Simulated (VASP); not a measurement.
# Ge (Fd-3m) in VASP: relaxation of cell and atoms with LDA

Aim: the relaxation of cell and atoms of Ge with LDA.

Program: VASP 6.6.1. These are calculated values, not measurements. Logs are shortened: lines on timing, memory, paths and dates and some standing lists are left out, and cuts for length are marked.

**1. The cell of the first run**

Symmetry: Fd-3m, No. 227, cubic system. The conventional cell has a = 5.675 Å, b = 5.675 Å, c = 5.675 Å, α = 90.00°, β = 90.00°, γ = 90.00°. Within 3.2 Å of Ge (site symmetry -43m) lie 4 Ge at 2.46 Å.

**2. Relaxation of cell and atoms, LDA**

Contents of INCAR:

```
SYSTEM = Ge
PREC = Accurate
ENCUT = 500
EDIFF = 1E-7
ISMEAR = 0
SIGMA = 0.1
LREAL = .FALSE.
LASPH = .TRUE.
NELM = 120
ALGO = Normal
ISIF = 3
LWAVE = .FALSE.
LCHARG = .FALSE.
GGA = CA
IBRION = 2
NSW = 100
EDIFFG = -0.002
GGA_COMPAT = .FALSE.
NELMIN = 4
```

Contents of KPOINTS:

```
Automatic mesh
0
G
  12 12 12
  0 0 0
```

Contents of POSCAR:

```
Ge
1.0
    0.0000000000      2.8374271100      2.8374271100
    2.8374271100      0.0000000000      2.8374271100
    2.8374271100      2.8374271100      0.0000000000
Ge
2
Direct
    0.0000000000      0.0000000000      0.0000000000
    0.2500000000      0.2500000000      0.2500000000
```

Potentials or basis: VASP PAW LDA potentials, release 64 (Ge_d).

The run is started by

```sh
$ cat potpaw_LDA.64/Ge_d/POTCAR > POTCAR
$ mpirun -np 1 vasp_std > vasp.out
```

OUTCAR:

```text
SYSTEM = Ge
   PREC = Accurate
   ENCUT = 500
   EDIFF = 1E-7
   ISMEAR = 0
   LREAL = .FALSE.
   LASPH = .TRUE.
   NELM = 120
   ISIF = 3
   GGA = CA
   IBRION = 2
   NSW = 100
   EDIFFG = -0.002
   NELMIN = 4

 ion  position               nearest neighbor table
   1  0.000  0.000  0.000-   2 2.46   2 2.46   2 2.46   2 2.46
   2  0.250  0.250  0.250-   1 2.46   1 2.46   1 2.46   1 2.46

  LATTYP: Found a face centered cubic cell.
 ALAT       =     5.6748542200

  Lattice vectors:

 A1 = (   0.0000000000,   2.8374271100,   2.8374271100)
 A2 = (   2.8374271100,   0.0000000000,   2.8374271100)
 A3 = (   2.8374271100,   2.8374271100,   0.0000000000)

Analysis of symmetry for initial positions (statically):
=====================================================================
 Subroutine PRICEL returns:
 Original cell was already a primitive cell.

 Routine SETGRP: Setting up the symmetry group for a
 face centered cubic supercell.

 Subroutine GETGRP returns: Found 48 space group operations
 (whereof 24 operations were pure point group operations)
 out of a pool of 48 trial point group operations.

The static configuration has the point symmetry T_d .
 The point group associated with its full space group is O_h .

Analysis of symmetry for dynamics (positions and initial velocities):
=====================================================================
 Subroutine PRICEL returns:
 Original cell was already a primitive cell.

 Routine SETGRP: Setting up the symmetry group for a
 face centered cubic supercell.

 Subroutine GETGRP returns: Found 48 space group operations
 (whereof 24 operations were pure point group operations)
 out of a pool of 48 trial point group operations.

The dynamic configuration has the point symmetry T_d .
 The point group associated with its full space group is O_h .

 Subroutine INISYM returns: Found 48 space group operations
 (whereof 24 operations are pure point group operations),
 and found     1 'primitive' translations

----------------------------------------------------------------------------------------

                                     Primitive cell

  volume of cell :      45.6882

  direct lattice vectors                    reciprocal lattice vectors
     0.000000000  2.837427110  2.837427110    -0.176215980  0.176215980  0.176215980
     2.837427110  0.000000000  2.837427110     0.176215980 -0.176215980  0.176215980
     2.837427110  2.837427110  0.000000000     0.176215980  0.176215980 -0.176215980

  length of vectors
     4.012727901  4.012727901  4.012727901     0.305215031  0.305215031  0.305215031

  position of ions in fractional coordinates (direct lattice)
     0.000000000  0.000000000  0.000000000
     0.250000000  0.250000000  0.250000000

  ion indices of the primitive-cell ions
   primitive index   ion index
                 1           1
                 2           2

----------------------------------------------------------------------------------------

 KPOINTS: Automatic mesh

Automatic generation of k-mesh.
 Grid dimensions read from file:
 generate k-points for:   12   12   12

 Generating k-lattice:

  Cartesian coordinates                     Fractional coordinates (reciprocal lattice)
    -0.014684665  0.014684665  0.014684665     0.083333333  0.000000000  0.000000000
     0.014684665 -0.014684665  0.014684665     0.000000000  0.083333333  0.000000000
     0.014684665  0.014684665 -0.014684665     0.000000000  0.000000000  0.083333333

  Length of vectors
     0.025434586  0.025434586  0.025434586

  Shift w.r.t. Gamma in fractional coordinates (k-lattice)
     0.000000000  0.000000000  0.000000000

 Subroutine IBZKPT returns following result:
 ===========================================

 Found     72 irreducible k-points:

 Following reciprocal coordinates:
            Coordinates               Weight
  0.000000  0.000000  0.000000      1.000000
  0.083333  0.000000  0.000000      8.000000
  0.166667  0.000000  0.000000      8.000000
  0.250000  0.000000  0.000000      8.000000
  0.333333  0.000000  0.000000      8.000000
  0.416667  0.000000  0.000000      8.000000
[... 16 lines left out ...]
  0.500000  0.166667  0.000000     24.000000
 -0.416667  0.166667  0.000000     24.000000
 [... further k-points ...]
   k-points           NKPTS =     72   k-points in BZ     NKDIM =     72   number of bands    NBANDS=     18
   number of dos      NEDOS =    301   number of ions     NIONS =      2
   total plane-waves  NPLWV =  27000
   dimension x,y,z NGX =    30 NGY =   30 NGZ =   30
   dimension x,y,z NGXF=    60 NGYF=   60 NGZF=   60
   ions per type =               2
   NGX,Y,Z   is equivalent  to a cutoff of  12.43, 12.43, 12.43 a.u.
   NGXF,Y,Z  is equivalent  to a cutoff of  24.86, 24.86, 24.86 a.u.
 SYSTEM =  Ge
   PREC   = accura    normal or accurate (medium, high low for compatibility)
   ISTART =      0    job   : 0-new  1-cont  2-samecut
   ICHARG =      2    charge: 1-file 2-atom 10-const
   ISPIN  =      1    spin polarized calculation?
   LNONCOLLINEAR =      F non collinear calculations
   LSORBIT =      F    spin-orbit coupling
   LASPH  =      T    aspherical Exc in radial PAW
   ENCUT  =  500.0 eV  36.75 Ry    6.06 a.u.   7.32  7.32  7.32*2*pi/ulx,y,z
   NELM   =    120;   NELMIN=  4; NELMDL= -5     # of ELM steps
   EDIFF  = 0.1E-06   stopping-criterion for ELM
   LREAL  =      F    real-space projection
   EDIFFG = -.2E-02   stopping-criterion for IOM
   NSW    =    100    number of steps for IOM
   IBRION =      2    ionic relax: 0-MD 1-quasi-New 2-CG
   NFREE  =      1    steps in history (QN), initial steepest desc. (CG)
   ISIF   =      3    stress and relaxation
   ISYM   =      2    0-nonsym 1-usesym 2-fastsym
   POTIM  = 0.5000    time-step for ionic-motion
   TEBEG  =    0.0;   TEEND  =   0.0 temperature during run
   PSTRESS=    0.0 pullay stress
   NELECT =      28.0000    total number of electrons
   NUPDOWN=      -1.0000    fix difference up-down
   EMIN   =  10.00;   EMAX   =-10.00  energy-range for DOS
   EFERMI =   0.00;   METHOD = LEGACY
   ISMEAR =     0;   SIGMA  =   0.10  broadening in eV -4-tet -1-fermi 0-gaus
   EFERMI_NEDOS =   21; number of points for ismear=-14 and -15
   IALGO  =     38    algorithm
   IMIX   =      4    mixing-type and parameters
     AMIX     =   0.40;   BMIX     =  1.00
     AMIX_MAG =   1.60;   BMIX_MAG =  1.00
  volume/ion in A,a.u.               =      22.84       154.16
  Fermi-wavevector in a.u.,A,eV,Ry     =   1.390570  2.627796 26.309373  1.933684
  Thomas-Fermi vector in A             =   2.514492
   LORBIT       =      0    0 simple, 1 ext, 2 COOP (PROOUT), +10 PAW based schemes
   GGA     = CA    functional components
   LHFCALC =     F    Hartree Fock is set to
   AEXX    =    0.0000 exact exchange contribution
   IVDW    =     0    specifies the selected vdW correction
   LEPSILON=     F    determine dielectric tensor
   LRPA    =     F    only Hartree local field effects (RPA)
 conjugate gradient relaxation of ions
 non-spin polarized calculation
 Gauss-broadening in eV      SIGMA  =   0.10
  energy-cutoff  :      500.00
  volume of cell :       45.69
 maximum number of plane-waves:      1211
 NGX is ok and might be reduce to    30

--------------------------------------- Ionic step        1  -------------------------------------------

 number of electron      28.0000014 magnetization

 Free energy of the ion-electron system (eV)
  ---------------------------------------------------
  ext. energy  EPLUGINS =         0.00000000
  ---------------------------------------------------
  free energy    TOTEN  =       -10.38448181 eV

  energy without entropy =      -10.38411234  energy(sigma->0) =      -10.38429707

------------------------ aborting loop because EDIFF is reached ----------------------------------------

  FORCE on cell =-STRESS in cart. coord.  units (eV):
  Direction    XX          YY          ZZ          XY          YZ          ZX
  --------------------------------------------------------------------------------------
  -------------------------------------------------------------------------------------
  Total       -0.5259167     -0.5259167     -0.5259167      0.0000000      0.0000000      0.0000000
  in kB      -18.4426538    -18.4426538    -18.4426538      0.0000000      0.0000000      0.0000000
  external PRESSURE =     -18.4426538 kB  Pullay stress =       0.0000000 kB
[... 165 lines left out ...]
  energy  without entropy=      -10.3913555466  energy(sigma->0) =      -10.39146852

--------------------------------------- Ionic step        6  -------------------------------------------

 number of electron      28.0000032 magnetization

 Free energy of the ion-electron system (eV)
  ---------------------------------------------------
  ext. energy  EPLUGINS =         0.00000000
  ---------------------------------------------------
  free energy    TOTEN  =       -10.39158393 eV

  energy without entropy =      -10.39135909  energy(sigma->0) =      -10.39147151

 E-fermi :   4.9243     XC(G=0): -10.3713

 val. band max:        4.9121782281   @ k =   0.0000   0.0000   0.0000
 cond. band min:       5.0155566593   @ k =   0.5000   0.0000   0.0000
 fundamental gap:      0.1033784312
 Fermi energy:         4.9242660467

 k-point     1 :       0.0000    0.0000    0.0000
  band No.  band energies     occupation
      1     -20.0697      2.00000
      2     -20.0697      2.00000
      3     -20.0697      2.00000
      4     -20.0315      2.00000
      5     -20.0315      2.00000
      6     -19.8112      2.00000
[... 10 lines left out ...]
     17       7.4304      0.00000
     18       7.4304      0.00000
[... 466 lines left out ...]
      2     -20.1014      2.00000
      3     -20.0279      2.00000
      4     -19.9746      2.00000
      5     -19.9669      2.00000
      6     -19.8712      2.00000
[... 10 lines left out ...]
     17       9.6170      0.00000
     18      12.4336      0.00000

 [... further k-points ...]

------------------------ aborting loop because EDIFF is reached ----------------------------------------

  FORCE on cell =-STRESS in cart. coord.  units (eV):
  Direction    XX          YY          ZZ          XY          YZ          ZX
  --------------------------------------------------------------------------------------
  -------------------------------------------------------------------------------------
  Total        0.0005206      0.0005206      0.0005206      0.0000000      0.0000000      0.0000000
  in kB        0.0187485      0.0187485      0.0187485      0.0000000      0.0000000      0.0000000
  external PRESSURE =       0.0187485 kB  Pullay stress =       0.0000000 kB
[... 17 lines left out ...]
  FREE ENERGIE OF THE ION-ELECTRON SYSTEM (eV)
  ---------------------------------------------------
  free  energy   TOTEN  =       -10.3915839345 eV

  energy  without entropy=      -10.3913590852  energy(sigma->0) =      -10.39147151

 reached required accuracy - stopping structural energy minimisation
```

Run time: 2.8 min. Hardware: 1 thread of Intel Xeon 8481C, shared host; peak memory 0.18 GiB.

What came out:

```
Free energy                           : -10.3916 eV
Relaxed volume                        : 22.25 Å³/atom
Relaxed cell                          : a = 3.977 Å, b = 3.977 Å, c = 3.977 Å, α = 60.00°, β = 60.00°, γ = 60.00°
Space group after relaxing (to 0.1 Å) : Fd-3m (No. 227)
Energy gained by relaxing             : 3.6 meV/atom
Ionic steps                           : 6
Pressure after relaxing               : 0.0 GPa
Band gap on the k mesh                : 0.02 eV
```

The path:
| step | energy change (eV) | largest force (eV/Å) | pressure (GPa) | volume (Å³) |
| --- | --- | --- | --- | --- |
| 1 | 0.0000 | 0.0000 | -1.84 | 45.69 |
| 2 | -0.0058 | 0.0000 | 0.87 | 43.97 |
| 3 | -0.0071 | 0.0000 | 0.05 | 44.48 |
| 4 | -0.0071 | 0.0000 | -0.11 | 44.51 |
| 5 | -0.0071 | 0.0000 | -0.08 | 44.50 |
| 6 | -0.0071 | 0.0000 | 0.00 | 44.49 |

Final structure:
```xyz
2
Lattice="0.0000 2.8124 2.8124 2.8124 0.0000 2.8124 2.8124 2.8124 0.0000" Properties=species:S:1:pos:R:3 pbc="T T T"
Ge    0.0000    0.0000    0.0000
Ge    1.4062    1.4062    1.4062
```

Caveat: the smearing spreads over this small gap. A k mesh can miss the band edges.

The gap in the log of VASP goes by the Fermi energy; the results here count the filled bands.